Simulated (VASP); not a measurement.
# I: single point with LDA

I:

```
CELL_PARAMETERS angstrom
4.23449 0.00000 0.00000
-2.11724 3.66717 0.00000
0.00000 0.00000 2.47814
ATOMIC_POSITIONS crystal
I 0.00000 0.00000 0.00000
I 0.33333 0.66667 0.50000
I 0.66667 0.33333 0.50000
```

* Program: VASP 6.6.1
* Task: single point
* Functional: LDA
* Potentials or basis: VASP PAW LDA potentials, release 64 (I)
* Cutoff: 500 eV
* k mesh: 9 × 9 × 12
* Occupations: fermi-dirac, width 0.05 eV
* Spin: no spin polarisation

```yaml
Pressure: 291.0 GPa
Band_gap_on_the_k_mesh: zero (an odd number of electrons rules out a gap without spin polarisation)
```

Levels at points of the mesh, in eV from the Fermi level:
| k point | band 8 | band 9 | band 10 | band 11 | band 12 | band 13 | band 14 | band 15 |
| --- | --- | --- | --- | --- | --- | --- | --- | --- |
| (0.00, 0.00, 0.00) | -1.82 | 3.61 | 5.94 | 5.94 | 7.70 | 7.86 | 8.50 | 9.81 |
| (0.00, 0.00, 0.50) | -8.73 | -6.42 | -6.42 | -5.00 | -5.00 | -2.01 | -2.01 | 12.60 |

Wall time 20 s on 1 thread of Intel Xeon 8481C, with other jobs on the host, peak memory 0.17 GiB.

Caveat: the cell stands under pressure; spin-orbit coupling is left out, which moves the levels of the heavy elements; an odd number of electrons without spin polarisation forces a metal; a magnetic or distorted state may lie lower.
